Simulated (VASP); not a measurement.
# I2 in VASP: notebook

I2 is run at these levels: PBE, PBE+D4, RPBE; tasks: single point.

All numbers are computed with VASP 6.6.1; they aren't measurements. Logs are shortened: lines on timing, memory, paths and dates and some standing lists are left out, and cuts for length are marked.

## (1) The cell of the first run

The cell holds a molecule in a box, 2 atoms: a = 12.980 Å, b = 13.480 Å, c = 13.980 Å, α = 90.00°, β = 90.00°, γ = 90.00°.

## (2) Single point, PBE

File INCAR:

```
SYSTEM = I
PREC     = Accurate       ! precision mode
ENCUT    = 400            ! plane-wave cutoff, eV
EDIFF    = 1E-6           ! SCF threshold, eV
ISMEAR   = 0              ! smearing method
SIGMA    = 0.005          ! smearing width, eV
LREAL    = .FALSE.        ! projectors in reciprocal space
LASPH    = .TRUE.         ! aspherical terms in the spheres
NELM     = 120            ! most SCF steps
ALGO     = Normal         ! electronic algorithm
ISIF     = 2              ! what is computed and relaxed
LWAVE    = .FALSE.        ! write WAVECAR
LCHARG   = .FALSE.        ! write CHGCAR
GGA      = PE             ! functional
NBANDS   = 14             ! bands
GGA_COMPAT= .FALSE.      
NELMDL   = -8
```

File KPOINTS:

```
Automatic mesh
0
G
  1 1 1
  0 0 0
```

File POSCAR:

```
I
1.0
   12.9797068966      0.0000000000      0.0000000000
    0.0000000000     13.4797068966      0.0000000000
    0.0000000000      0.0000000000     13.9797068966
I
2
Direct
    0.6012407500      0.5404090800      0.5099643100
    0.4080158800      0.4720564300      0.4900388200
```

Potentials or basis: VASP PAW PBE potentials, release 64 (I).

Started as:

```console
$ cat potpaw_PBE.64/I/POTCAR > POTCAR
$ mpirun -np 1 vasp_gam > vasp.out
```

OUTCAR:

```text
SYSTEM = I
   PREC = Accurate
   ENCUT = 400
   EDIFF = 1E-6
   ISMEAR = 0
   LREAL = .FALSE.
   LASPH = .TRUE.
   NELM = 120
   ISIF = 2
   GGA = PE
   NELMDL = -8

 ion  position               nearest neighbor table
   1  0.601  0.540  0.510-   2 2.69
   2  0.408  0.472  0.490-   1 2.69

  LATTYP: Found a simple orthorhombic cell.
 ALAT       =    12.9797068966
 B/A-ratio  =     1.0385216711
 C/A-ratio  =     1.0770433422

  Lattice vectors:

 A1 = (  12.9797068966,   0.0000000000,   0.0000000000)
 A2 = (   0.0000000000,  13.4797068966,   0.0000000000)
 A3 = (   0.0000000000,   0.0000000000,  13.9797068966)

Analysis of symmetry for initial positions (statically):
=====================================================================
 Subroutine PRICEL returns:
 Original cell was already a primitive cell.

 Routine SETGRP: Setting up the symmetry group for a
 simple orthorhombic supercell.

 Subroutine GETGRP returns: Found  2 space group operations
 (whereof  1 operations were pure point group operations)
 out of a pool of  8 trial point group operations.

The static configuration has the point symmetry C_1 .
 The point group associated with its full space group is S_2 .

Analysis of symmetry for dynamics (positions and initial velocities):
=====================================================================
 Subroutine PRICEL returns:
 Original cell was already a primitive cell.

 Routine SETGRP: Setting up the symmetry group for a
 simple orthorhombic supercell.

 Subroutine GETGRP returns: Found  2 space group operations
 (whereof  1 operations were pure point group operations)
 out of a pool of  8 trial point group operations.

The dynamic configuration has the point symmetry C_1 .
 The point group associated with its full space group is S_2 .

 Subroutine INISYM returns: Found  2 space group operations
 (whereof  1 operations are pure point group operations),
 and found     1 'primitive' translations

----------------------------------------------------------------------------------------

                                     Primitive cell
[... 60 lines left out ...]
   ICHARG =      2    charge: 1-file 2-atom 10-const
   ISPIN  =      1    spin polarized calculation?
   LNONCOLLINEAR =      F non collinear calculations
   LSORBIT =      F    spin-orbit coupling
   LASPH  =      T    aspherical Exc in radial PAW
   ENCUT  =  400.0 eV  29.40 Ry    5.42 a.u.  21.17 21.98 22.80*2*pi/ulx,y,z
   NELM   =    120;   NELMIN=  2; NELMDL= -8     # of ELM steps
   EDIFF  = 0.1E-05   stopping-criterion for ELM
   LREAL  =      F    real-space projection
   EDIFFG = 0.1E-04   stopping-criterion for IOM
   NSW    =      0    number of steps for IOM
   IBRION =     -1    ionic relax: 0-MD 1-quasi-New 2-CG
   NFREE  =      0    steps in history (QN), initial steepest desc. (CG)
   ISIF   =      2    stress and relaxation
   ISYM   =      2    0-nonsym 1-usesym 2-fastsym
   POTIM  = 0.5000    time-step for ionic-motion
   TEBEG  =    0.0;   TEEND  =   0.0 temperature during run
   PSTRESS=    0.0 pullay stress
   NELECT =      14.0000    total number of electrons
   NUPDOWN=      -1.0000    fix difference up-down
   EMIN   =  10.00;   EMAX   =-10.00  energy-range for DOS
   EFERMI =   0.00;   METHOD = LEGACY
   ISMEAR =     0;   SIGMA  =   0.01  broadening in eV -4-tet -1-fermi 0-gaus
   EFERMI_NEDOS =   21; number of points for ismear=-14 and -15
   IALGO  =     38    algorithm
   IMIX   =      4    mixing-type and parameters
     AMIX     =   0.40;   BMIX     =  1.00
     AMIX_MAG =   1.60;   BMIX_MAG =  1.00
  volume/ion in A,a.u.               =    1222.96      8252.96
  Fermi-wavevector in a.u.,A,eV,Ry     =   0.292844  0.553395  1.166803  0.085758
  Thomas-Fermi vector in A             =   1.153910
   LORBIT       =      0    0 simple, 1 ext, 2 COOP (PROOUT), +10 PAW based schemes
   GGA     = PE    functional components
   LHFCALC =     F    Hartree Fock is set to
   AEXX    =    0.0000 exact exchange contribution
   IVDW    =     0    specifies the selected vdW correction
   LEPSILON=     F    determine dielectric tensor
   LRPA    =     F    only Hartree local field effects (RPA)
 non-spin polarized calculation
 Gauss-broadening in eV      SIGMA  =   0.01
  energy-cutoff  :      400.00
  volume of cell :     2445.93
 maximum number of plane-waves:     22175
 NGX is ok and might be reduce to    90

 number of electron      13.9999999 magnetization

 Free energy of the ion-electron system (eV)
  ---------------------------------------------------
  ext. energy  EPLUGINS =         0.00000000
  ---------------------------------------------------
  free energy    TOTEN  =        -2.67159223 eV

  energy without entropy =       -2.67159223  energy(sigma->0) =       -2.67159223

 E-fermi :  -5.9646     XC(G=0):  -0.6124

 val. band max:       -5.9962060331   @ k =   0.0000   0.0000   0.0000
 cond. band min:      -4.1828177024   @ k =   0.0000   0.0000   0.0000
 fundamental gap:      1.8133883307
 Fermi energy:        -5.9645871586

 k-point     1 :       0.0000    0.0000    0.0000
  band No.  band energies     occupation
      1     -18.5471      2.00000
      2     -16.3935      2.00000
      3      -9.3034      2.00000
      4      -7.5761      2.00000
      5      -7.5757      2.00000
      6      -5.9966      2.00000
      7      -5.9962      2.00000
      8      -4.1828      0.00000
      9      -0.3949      0.00000
     10       0.5256      0.00000
     11       0.5883      0.00000
     12       0.6178      0.00000
     13       0.7006      0.00000
     14       0.7463      0.00000

------------------------ aborting loop because EDIFF is reached ----------------------------------------

  FORCE on cell =-STRESS in cart. coord.  units (eV):
  Direction    XX          YY          ZZ          XY          YZ          ZX
  --------------------------------------------------------------------------------------
  -------------------------------------------------------------------------------------
  Total       -0.0896227     -0.0171960     -0.0076996     -0.0306259     -0.0031750     -0.0092172
  in kB       -0.0587064     -0.0112640     -0.0050436     -0.0200612     -0.0020797     -0.0060376
  external PRESSURE =      -0.0250047 kB  Pullay stress =       0.0000000 kB

 VOLUME and BASIS-vectors are now :
 -----------------------------------------------------------------------------
  energy-cutoff  :      400.00
  volume of cell :     2445.93
      direct lattice vectors                 reciprocal lattice vectors
    12.979706897  0.000000000  0.000000000     0.077043342  0.000000000  0.000000000
     0.000000000 13.479706897  0.000000000     0.000000000  0.074185589  0.000000000
     0.000000000  0.000000000 13.979706897     0.000000000  0.000000000  0.071532258

 POSITION                                       TOTAL-FORCE (eV/Angst)
 -----------------------------------------------------------------------------------
      7.80393      7.28456      7.12915        -0.033860     -0.011716     -0.003582
      5.29593      6.36318      6.85060         0.033860      0.011716      0.003582
 -----------------------------------------------------------------------------------
    total drift:                               -0.000000     -0.000001      0.000000

  FREE ENERGIE OF THE ION-ELECTRON SYSTEM (eV)
  ---------------------------------------------------
  free  energy   TOTEN  =        -2.6715922347 eV

  energy  without entropy=       -2.6715922347  energy(sigma->0) =       -2.67159223
```

Run time: 2.5 min. Hardware: 1 thread of Intel Xeon 8481C, shared host; peak memory 1.2 GiB.

What came out:

```
Free energy                     : -2.6716 eV
Largest force                   : 0.036 eV/Å
Gap between the frontier levels : 1.81 eV
```

Forces on the atoms (eV/Å):
```
I   -0.034 -0.012 -0.004
I    0.034  0.012  0.004
```

Caveat: spin-orbit coupling is left out, which moves the levels of the heavy elements.

(Part 1 of 2 ends here.)
